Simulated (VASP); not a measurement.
# BiS (C2/m) in VASP: a series of runs

BiS is run at these levels: PBEsol; tasks: single point.

All numbers are computed with VASP 6.6.1; they aren't measurements. Logs are shortened: lines on timing, memory, paths and dates and some standing lists are left out, and cuts for length are marked.

### Step 1. The cell of the first run

The structure is monoclinic, space group C2/m (No. 12). Conventional cell: a = 5.538 Å, b = 5.490 Å, c = 10.450 Å, α = 90.00°, β = 94.10°, γ = 90.00°. Within 3.5 Å of Bi (site symmetry m) lie 5 S at 2.63 to 2.99 Å. S (site symmetry m) has 5 Bi at 2.63 to 2.99 Å and 4 S at 3.59 to 3.65 Å within 3.7 Å.

### Step 2. Single point, PBEsol (strained)

The input, INCAR:

```
SYSTEM = BiS
PREC = Accurate
ENCUT = 500
EDIFF = 1E-6
ISMEAR = 0
SIGMA = 0.1
LREAL = .FALSE.
LASPH = .TRUE.
NELM = 120
ALGO = Normal
ISIF = 2
LWAVE = .FALSE.
LCHARG = .TRUE.
GGA = PS
LELF = .TRUE.
LVHAR = .TRUE.
NBANDS = 29
GGA_COMPAT = .FALSE.
```

The input, KPOINTS:

```
Automatic mesh
0
G
  10 10 4
  0 0 0
```

The input, POSCAR:

```
BiS
1.0
    2.7669049676     -2.7449200350      0.1138843200
    2.7669049676      2.7449200350      0.1138843200
   -1.1745638552      0.0000000000     10.3837602673
Bi S
2 2
Direct
    0.1925512291      0.1925512291      0.3445316454
    0.8074487709      0.8074487709      0.6554683546
    0.7312707976      0.7312707976      0.3882292628
    0.2687292024      0.2687292024      0.6117707372
```

Potentials or basis: VASP PAW PBE potentials, release 64 (Bi_d, S).

Run with:

```
> cat potpaw_PBE.64/Bi_d/POTCAR potpaw_PBE.64/S/POTCAR > POTCAR
> mpirun -np 1 vasp_std > vasp.out
```

OUTCAR:

```text
SYSTEM = BiS
   PREC = Accurate
   ENCUT = 500
   EDIFF = 1E-6
   ISMEAR = 0
   LREAL = .FALSE.
   LASPH = .TRUE.
   NELM = 120
   ISIF = 2
   GGA = PS

 ion  position               nearest neighbor table
   1  0.193  0.193  0.345-   3 2.63   3 2.79   3 2.79   4 2.79   3 2.99
   2  0.807  0.807  0.655-   4 2.63   4 2.79   4 2.79   3 2.79   4 2.99
   3  0.731  0.731  0.388-   1 2.63   1 2.79   1 2.79   2 2.79   1 2.99
   4  0.269  0.269  0.612-   2 2.63   2 2.79   2 2.79   1 2.79   2 2.99

  LATTYP: Found a base centered monoclinic cell.
 ALAT       =     5.5384953690
 B/A-ratio  =     0.9912150691
 C/A-ratio  =     1.8867903808
 COS(beta)  =    -0.0714395427

  Lattice vectors:

 A1 = (   2.7669049676,  -2.7449200350,   0.1138843200)
 A2 = (   2.7669049676,   2.7449200350,   0.1138843200)
 A3 = (  -1.1745638552,   0.0000000000,  10.3837602673)

Analysis of symmetry for initial positions (statically):
=====================================================================
 Subroutine PRICEL returns:
 Original cell was already a primitive cell.

 Routine SETGRP: Setting up the symmetry group for a
 base centered monoclinic supercell.

 Subroutine GETGRP returns: Found  4 space group operations
 (whereof  4 operations were pure point group operations)
 out of a pool of  4 trial point group operations.

The static configuration has the point symmetry C_2h.

Analysis of symmetry for dynamics (positions and initial velocities):
=====================================================================
 Subroutine PRICEL returns:
 Original cell was already a primitive cell.

 Routine SETGRP: Setting up the symmetry group for a
 base centered monoclinic supercell.

 Subroutine GETGRP returns: Found  4 space group operations
 (whereof  4 operations were pure point group operations)
 out of a pool of  4 trial point group operations.

The dynamic configuration has the point symmetry C_2h.

 Subroutine INISYM returns: Found  4 space group operations
 (whereof  4 operations are pure point group operations),
 and found     1 'primitive' translations

----------------------------------------------------------------------------------------

                                     Primitive cell

  volume of cell :     158.4623

  direct lattice vectors                    reciprocal lattice vectors
     2.766904968 -2.744920035  0.113884320     0.179869894 -0.182154669  0.020346066
     2.766904968  2.744920035  0.113884320     0.179869894  0.182154669  0.020346066
    -1.174563855  0.000000000 10.383760267    -0.003945461  0.000000000  0.095857934

  length of vectors
     3.899143334  3.899143334 10.449979787     0.256802384  0.256802384  0.095939096

  position of ions in fractional coordinates (direct lattice)
     0.192551229  0.192551229  0.344531645
     0.807448771  0.807448771  0.655468355
     0.731270798  0.731270798  0.388229263
     0.268729202  0.268729202  0.611770737

  ion indices of the primitive-cell ions
   primitive index   ion index
                 1           1
                 2           2
                 3           3
                 4           4

----------------------------------------------------------------------------------------

 KPOINTS: Automatic mesh

Automatic generation of k-mesh.
 Grid dimensions read from file:
 generate k-points for:   10   10    4

 Generating k-lattice:

  Cartesian coordinates                     Fractional coordinates (reciprocal lattice)
     0.017986989 -0.018215467  0.002034607     0.100000000 -0.000000000  0.000000000
     0.017986989  0.018215467  0.002034607    -0.000000000  0.100000000  0.000000000
    -0.000986365  0.000000000  0.023964483     0.000000000  0.000000000  0.250000000

  Length of vectors
     0.025680238  0.025680238  0.023984774

  Shift w.r.t. Gamma in fractional coordinates (k-lattice)
     0.000000000  0.000000000  0.000000000

 Subroutine IBZKPT returns following result:
 ===========================================

 Found    117 irreducible k-points:

 Following reciprocal coordinates:
            Coordinates               Weight
  0.000000  0.000000  0.000000      1.000000
  0.100000 -0.000000  0.000000      4.000000
  0.200000 -0.000000  0.000000      4.000000
  0.300000  0.000000  0.000000      4.000000
  0.400000 -0.000000 -0.000000      4.000000
  0.500000  0.000000  0.000000      2.000000
[... 16 lines left out ...]
  0.300000  0.300000  0.000000      2.000000
  0.400000  0.300000  0.000000      4.000000
 [... further k-points ...]
   k-points           NKPTS =    117   k-points in BZ     NKDIM =    117   number of bands    NBANDS=     29
   number of dos      NEDOS =    301   number of ions     NIONS =      4
   total plane-waves  NPLWV =  62720
   dimension x,y,z NGX =    28 NGY =   28 NGZ =   80
   dimension x,y,z NGXF=    56 NGYF=   56 NGZF=  160
   ions per type =               2   2
   NGX,Y,Z   is equivalent  to a cutoff of  11.94, 11.94, 12.73 a.u.
   NGXF,Y,Z  is equivalent  to a cutoff of  23.88, 23.88, 25.45 a.u.
 SYSTEM =  BiS
   PREC   = accura    normal or accurate (medium, high low for compatibility)
   ISTART =      0    job   : 0-new  1-cont  2-samecut
   ICHARG =      2    charge: 1-file 2-atom 10-const
   ISPIN  =      1    spin polarized calculation?
   LNONCOLLINEAR =      F non collinear calculations
   LSORBIT =      F    spin-orbit coupling
   LASPH  =      T    aspherical Exc in radial PAW
   ENCUT  =  500.0 eV  36.75 Ry    6.06 a.u.   7.11  7.11 19.05*2*pi/ulx,y,z
   NELM   =    120;   NELMIN=  2; NELMDL= -5     # of ELM steps
   EDIFF  = 0.1E-05   stopping-criterion for ELM
   LREAL  =      F    real-space projection
   EDIFFG = 0.1E-04   stopping-criterion for IOM
   NSW    =      0    number of steps for IOM
   IBRION =     -1    ionic relax: 0-MD 1-quasi-New 2-CG
   NFREE  =      0    steps in history (QN), initial steepest desc. (CG)
   ISIF   =      2    stress and relaxation
   ISYM   =      2    0-nonsym 1-usesym 2-fastsym
   POTIM  = 0.5000    time-step for ionic-motion
   TEBEG  =    0.0;   TEEND  =   0.0 temperature during run
   PSTRESS=    0.0 pullay stress
   NELECT =      42.0000    total number of electrons
   NUPDOWN=      -1.0000    fix difference up-down
   EMIN   =  10.00;   EMAX   =-10.00  energy-range for DOS
   EFERMI =   0.00;   METHOD = LEGACY
   ISMEAR =     0;   SIGMA  =   0.10  broadening in eV -4-tet -1-fermi 0-gaus
   EFERMI_NEDOS =   21; number of points for ismear=-14 and -15
   IALGO  =     38    algorithm
   IMIX   =      4    mixing-type and parameters
     AMIX     =   0.40;   BMIX     =  1.00
     AMIX_MAG =   1.60;   BMIX_MAG =  1.00
  volume/ion in A,a.u.               =      39.62       267.34
  Fermi-wavevector in a.u.,A,eV,Ry     =   1.051597  1.987230 15.046085  1.105856
  Thomas-Fermi vector in A             =   2.186646
   LORBIT       =      0    0 simple, 1 ext, 2 COOP (PROOUT), +10 PAW based schemes
   GGA     = PS    functional components
   LHFCALC =     F    Hartree Fock is set to
   AEXX    =    0.0000 exact exchange contribution
   IVDW    =     0    specifies the selected vdW correction
   LEPSILON=     F    determine dielectric tensor
   LRPA    =     F    only Hartree local field effects (RPA)
 non-spin polarized calculation
 Gauss-broadening in eV      SIGMA  =   0.10
  energy-cutoff  :      500.00
  volume of cell :      158.46
 maximum number of plane-waves:      4042
   NGX = 15   NGY = 15   NGZ = 39

 number of electron      41.9999998 magnetization

 Free energy of the ion-electron system (eV)
  ---------------------------------------------------
  ext. energy  EPLUGINS =         0.00000000
  ---------------------------------------------------
  free energy    TOTEN  =       -17.33403332 eV

  energy without entropy =      -17.32279647  energy(sigma->0) =      -17.32841490

 E-fermi :   3.3853     XC(G=0):  -7.2462

 val. band max:        3.3456507123   @ k =   0.3000   0.0000   0.2500
 cond. band min:       3.4040597016   @ k =   0.4000  -0.0000   0.5000
 fundamental gap:      0.0584089893
 Fermi energy:         3.3852658002

 k-point     1 :       0.0000    0.0000    0.0000
  band No.  band energies     occupation
      1     -20.2949      2.00000
      2     -20.2904      2.00000
      3     -20.2645      2.00000
      4     -20.2591      2.00000
      5     -20.2189      2.00000
      6     -20.1981      2.00000
[... 21 lines left out ...]
     28       7.6419      0.00000
     29       8.5568      0.00000

 k-point     2 :       0.1000   -0.0000    0.0000
  band No.  band energies     occupation
      1     -20.2914      2.00000
      2     -20.2869      2.00000
      3     -20.2670      2.00000
      4     -20.2617      2.00000
      5     -20.2159      2.00000
      6     -20.1963      2.00000
[... 21 lines left out ...]
     28       7.7429      0.00000
     29       8.5952      0.00000

 k-point     3 :       0.2000   -0.0000    0.0000
  band No.  band energies     occupation
      1     -20.2828      2.00000
      2     -20.2787      2.00000
      3     -20.2734      2.00000
      4     -20.2682      2.00000
      5     -20.2079      2.00000
      6     -20.1915      2.00000
[... 21 lines left out ...]
     28       7.8708      0.00000
     29       9.1545      0.00000

 k-point     4 :       0.3000    0.0000    0.0000
  band No.  band energies     occupation
      1     -20.2812      2.00000
      2     -20.2780      2.00000
      3     -20.2727      2.00000
      4     -20.2688      2.00000
      5     -20.1992      2.00000
      6     -20.1872      2.00000
[... 597 lines left out ...]
     28       7.9528      0.00000
     29       9.7904      0.00000

 k-point    23 :       0.3000    0.3000    0.0000
  band No.  band energies     occupation
      1     -20.3083      2.00000
      2     -20.3036      2.00000
      3     -20.2437      2.00000
      4     -20.2408      2.00000
      5     -20.1901      2.00000
      6     -20.1881      2.00000
[... 21 lines left out ...]
     28       8.4183      0.00000
     29       9.0596      0.00000

 k-point    24 :       0.4000    0.3000    0.0000
  band No.  band energies     occupation
      1     -20.3175      2.00000
      2     -20.3139      2.00000
      3     -20.2345      2.00000
      4     -20.2320      2.00000
      5     -20.1922      2.00000
      6     -20.1899      2.00000
[... 21 lines left out ...]
     28       8.5445      0.00000
     29       8.7153      0.00000

 [... further k-points ...]

------------------------ aborting loop because EDIFF is reached ----------------------------------------

  FORCE on cell =-STRESS in cart. coord.  units (eV):
  Direction    XX          YY          ZZ          XY          YZ          ZX
  --------------------------------------------------------------------------------------
  -------------------------------------------------------------------------------------
  Total        2.8230916      2.7152108      2.3233051      0.0000000      0.0000000     -0.8959411
  in kB       28.5436616     27.4529026     23.4904289      0.0000000      0.0000000     -9.0586646
  external PRESSURE =      26.4956644 kB  Pullay stress =       0.0000000 kB

 VOLUME and BASIS-vectors are now :
 -----------------------------------------------------------------------------
  energy-cutoff  :      500.00
  volume of cell :      158.46
      direct lattice vectors                 reciprocal lattice vectors
     2.766904968 -2.744920035  0.113884320     0.179869894 -0.182154669  0.020346066
     2.766904968  2.744920035  0.113884320     0.179869894  0.182154669  0.020346066
    -1.174563855  0.000000000 10.383760267    -0.003945461  0.000000000  0.095857934

 POSITION                                       TOTAL-FORCE (eV/Angst)
 -----------------------------------------------------------------------------------
      0.66087      0.00000      3.62139         0.452993      0.000000     -0.647036
      3.69838      0.00000      6.99014        -0.452993      0.000000      0.647036
      3.59071      0.00000      4.19784        -0.194868      0.000000     -0.144868
      0.76853      0.00000      6.41369         0.194868      0.000000      0.144868
 -----------------------------------------------------------------------------------
    total drift:                                0.000000     -0.000000      0.000000

  FREE ENERGIE OF THE ION-ELECTRON SYSTEM (eV)
  ---------------------------------------------------
  free  energy   TOTEN  =       -17.3340333183 eV

  energy  without entropy=      -17.3227964723  energy(sigma->0) =      -17.32841490
```

It took 9.2 min on 1 thread of Oxide Virtual Turin-like, shared host; peak memory 0.48 GiB.

What came out:

```yaml
Free_energy: -17.3340 eV
Pressure: 2.6 GPa
Largest_force: 0.790 eV/Å
Band_gap_on_the_k_mesh: zero (bands 21 and 22 overlap by 1.25 eV)
```

Forces in eV/Å, atoms in the order of the input:
```
Bi   0.453  0.000 -0.647
Bi  -0.453  0.000  0.647
S   -0.195  0.000 -0.145
S    0.195  0.000  0.145
```

Levels at points of the mesh, in eV from the Fermi level:
```tsv
k point	band 17	band 18	band 19	band 20	band 21	band 22	band 23	band 24	band 25	band 26
(0.00, 0.00, 0.00)	-5.06	-4.03	-4.02	-2.01	-1.29	1.43	1.95	3.36	3.39	3.92
(0.50, 0.00, 0.00)	-3.47	-3.23	-2.77	-2.48	-0.41	-0.18	0.29	0.63	0.63	1.18
(0.50, 0.50, 0.00)	-6.09	-5.97	-3.79	-3.78	0.95	1.11	2.33	2.54	3.16	3.17
(0.00, 0.00, 0.50)	-5.06	-4.03	-4.02	-2.01	-1.40	1.95	1.97	3.35	3.39	3.60
(0.50, 0.00, 0.50)	-3.47	-3.23	-2.78	-2.48	-0.41	-0.18	0.29	0.57	0.63	1.18
(0.50, 0.50, 0.50)	-6.09	-5.97	-3.79	-3.78	0.96	1.07	2.37	2.52	3.11	3.15
```

Caveat: the cell differs from its parent crystal (strained); the PAW data sets were made with another functional, which shifts forces and pressure a little; spin-orbit coupling is left out, which moves the levels of the heavy elements.

[end of part 1 of 2]

The gap in the log of VASP goes by the Fermi energy; the results here count the filled bands.